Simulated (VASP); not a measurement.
Wanted: the native input for a VASP 6.6.1 run.

```
Task                   : electric field gradients
Functional             : PBE
Potentials or basis    : VASP PAW PBE potentials, release 64 (Ta_pv, Si)
Cutoff                 : 520 eV
k mesh                 : 11 × 11 × 7
Occupations            : fermi-dirac, width 0.02 eV
Spin                   : no spin polarisation
Dipole correction      : no
Further INCAR settings : ALGO = Normal; EDIFF = 1e-08; NBANDS = 38
```

The structure of TaSi2 lies in POSCAR:

```
TaSi2
1.0
    4.7839004637      0.0000000000      0.0000000000
   -2.3919502318      4.1429793307      0.0000000000
    0.0000000000      0.0000000000      6.5700000000
Ta Si
3 6
Direct
    0.5000000000      0.0000000000      0.0000000000
    0.5000000000      0.5000000000      0.6666666667
    0.0000000000      0.5000000000      0.3333333333
    0.1589700000      0.3179400000      0.0000000000
    0.8410300000      0.1589700000      0.6666666667
    0.6820600000      0.8410300000      0.3333333333
    0.8410300000      0.6820600000      0.0000000000
    0.1589700000      0.8410300000      0.6666666667
    0.3179400000      0.1589700000      0.3333333333
```

These files were run (other wordings do the same):

INCAR

```
SYSTEM = TaSi2
PREC = Accurate
ENCUT = 520
EDIFF = 1E-8
ISMEAR = -1
SIGMA = 0.02
LREAL = .False.
LASPH = .True.
NELM = 80
ALGO = Normal
ISIF = 2
LWAVE = .False.
LCHARG = .False.
GGA = PE
LEFG = .True.
NBANDS = 38
```

KPOINTS

```
regular mesh
0
Gamma
  11 11 7
  0 0 0
```

Potentials or basis: VASP PAW PBE potentials, release 64 (Ta_pv, Si).

The run is started by

```console
$ cat potpaw_PBE.64/Ta_pv/POTCAR potpaw_PBE.64/Si/POTCAR > POTCAR
$ mpirun -np 1 vasp_std > vasp.out
```

It gave:

```
Pressure                                : 2.6 GPa
Largest force                           : 0.011 eV/Å
Band gap on the k mesh                  : zero (an odd number of electrons rules out a gap without spin polarisation)
Largest electric field gradient by atom : Ta +55.8; Si -28.4 V/Å²
```

Caveat: without QUAD_EFG the Cq values of the log hold for a quadrupole moment of 1 mb, not for the nuclei; spin-orbit coupling is left out, which moves the levels of the heavy elements; an odd number of electrons without spin polarisation forces a metal; a magnetic or distorted state may lie lower.

Wall time 2.6 min on 1 thread of Intel(R) Xeon(R) 6975P-C (Granite Rapids), on a shared host, peak memory 0.39 GiB.
